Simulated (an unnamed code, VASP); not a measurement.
**PtSeS4 in VASP and in the unnamed code**

```
CELL_PARAMETERS angstrom
5.35440 0.00000 0.00000
0.00000 5.35440 0.00000
0.00000 0.00000 5.35440
ATOMIC_POSITIONS crystal
Pt 0.00000 0.00000 0.00000
Se 0.50000 0.50000 0.50000
S 0.24222 0.24222 0.24222
S 0.24222 0.75778 0.75778
S 0.75778 0.75778 0.24222
S 0.75778 0.24222 0.75778
```

Change from the starting cell: species swapped into the H4BrN type (P-43m, No. 215).

Alike in both runs: functional PBE; k mesh 4 × 4 × 4; occupations gaussian, width 0.1 eV; no spin polarisation.

The unnamed code relaxed the structure, and its values are those at the end. VASP's run is a single point on that final structure, the one shown.

|  | VASP | unnamed code |
| --- | --- | --- |
| version | VASP 6.6.1 | unnamed code |
| potentials or method | VASP PAW PBE potentials, release 64 (Pt, Se, S) | scalar-relativistic, plane waves, PAW |
| plane-wave cutoff (eV) | 520 | 420 |
| valence electrons in the cell | 40 | 58 |

The unnamed code gave:

```
gap on the k mesh at the Fermi level (eV) : none
pressure (GPa)                            : -0.1
rms of the force components (eV/Å)        : 0.000
```

Problem. What did VASP give for the same quantities?

Solution. gap on the k mesh at the Fermi level (eV): none; pressure (GPa): -0.2; rms of the force components (eV/Å): 0.005.

A gap of «none» marks a metal or a gap that the smearing closes. With one functional, cell and mesh, what is left measures potentials, basis and numerics. VASP's potentials hold 40 valence electrons a cell and the unnamed code's 58, so a difference there can come from the potentials and not from the codes.

Spin-orbit coupling is off throughout.

Time and hardware:

|  | VASP | unnamed code |
| --- | --- | --- |
| wall time | not given | 38 s |
| run on | 1 core | 1 thread |
| processor | Intel Xeon 8259CL | Intel Xeon Platinum 8488C (Sapphire Rapids) |
| launch command | `mpirun -np 1 vasp_std > vasp.out` | `dft run input.yaml --threads 1 --pin off --max-ram 2560MiB --backend cpu --events-out ev --progress --plain --runs-dir out` |

Each run was timed once on a host shared with other jobs, which can slow it. The unnamed code's time covers its whole relaxation, of 12 steps. The unnamed code was a development build. These times show the scale of the cost.
